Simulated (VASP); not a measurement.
A run of VASP 6.6.1 is set up as follows.

Contents of INCAR:

```
SYSTEM = Zn16Se16F
  ALGO = Normal
  EDIFF = 1E-6
  ENCUT = 520
  GGA = PE
  GGA_COMPAT = .False.
  ISIF = 2
  ISMEAR = -1
  ISPIN = 2
  LASPH = .True.
  LCHARG = .False.
  LORBIT = 11
  LREAL = Auto
  LWAVE = .False.
  MAGMOM = 0 0 0 0.01 0 0 0.01 0 0.01 0 0 0 0 0 0 0.01 0 0 0 0.08 0 0 0.01 0.33 0.01 0 0.01 0.03 0.01 0 0 0.03 0.15
  NBANDS = 174
  NELM = 200
  NUPDOWN = 1.0
  PREC = Accurate
  SIGMA = 0.01
```

The input KPOINTS:

```
k-points
0
Gamma
  1 1 1
  0 0 0
```

POSCAR

```
Zn16Se16F
1.0
   -5.6648850000      5.6648850000     -5.6648850000
    5.6648850000      5.6648850000      5.6648850000
    5.6648850000     -5.6648850000     -5.6648850000
Zn Se F
16 16 1
Direct
    0.0015000305     -0.0034250475     -0.0061199830
    0.0201048212      0.2705596848      0.7641193069
    0.0015488399      0.5004524364      0.4900885896
   -0.0056074395      0.7489852839      0.2424453453
    0.2499072797     -0.0034216052      0.7453484051
    0.2499702995      0.2519977016      0.4900952093
    0.2498196345      0.5003012418      0.2227843107
    0.2497904194      0.7291320124     -0.0062537898
    0.5048255172      0.0040192343      0.4975276638
    0.4984998813      0.2449493679      0.2424715594
    0.4786200426      0.5002614351     -0.0062827401
    0.4985811716      0.7491026738      0.7386353827
    0.7537537832      0.0042480121      0.2490181178
    0.7461596308      0.2520148247     -0.0060761163
    0.7461390655      0.5004026560      0.7453804446
    0.7535805228      0.7553844429      0.4975843287
   -0.0000172996      0.0005343445      0.2439493476
   -0.0103990637      0.2400713342     -0.0062433748
   -0.0104542281      0.5001055626      0.7335021805
   -0.0001220678      0.7503509780      0.4939553936
    0.2499588253     -0.0075065955     -0.0060965050
    0.2495606707      0.2399785697      0.7334675814
    0.2500706546      0.5005361980      0.4862113706
    0.2495633186      0.7604957559      0.2540559076
    0.4999195924      0.0004902130      0.7439527899
    0.4998739604      0.2503695132      0.4939724284
    0.5100307420      0.5001257748      0.2540636747
    0.5101672849      0.7606360059     -0.0061716169
    0.7571191648      0.0076230144      0.5012019661
    0.7500463822      0.2504733988      0.2439654997
    0.7420095024      0.5004429040     -0.0060746158
    0.7499793906      0.7503921968      0.7439352255
    0.2498741810     -0.4996475657     -0.0061379004
```

Potentials or basis: VASP PAW PBE potentials, release 64 (Zn, Se, F).

The run is started by

```sh
$ cat potpaw_PBE.64/Zn/POTCAR potpaw_PBE.64/Se/POTCAR potpaw_PBE.64/F/POTCAR > POTCAR
$ mpirun -np 1 vasp_gam > vasp.out
```

(1) What does it give for the pressure?

(2) What does it give for the largest force?

## Answers

(1) 3.3 GPa.

(2) 0.023 eV/Å.

Caveat: the k points lie up to 0.78 Å⁻¹ apart; the total moment is fixed, so each spin has its own Fermi level and the state may be an excited one.

The PBE single point behind this (33 atoms in its input) needed 11 min (wall time) on one MPI rank of Intel Xeon Platinum 8375C (Ice Lake). The host was shared with other jobs, which can slow a run.
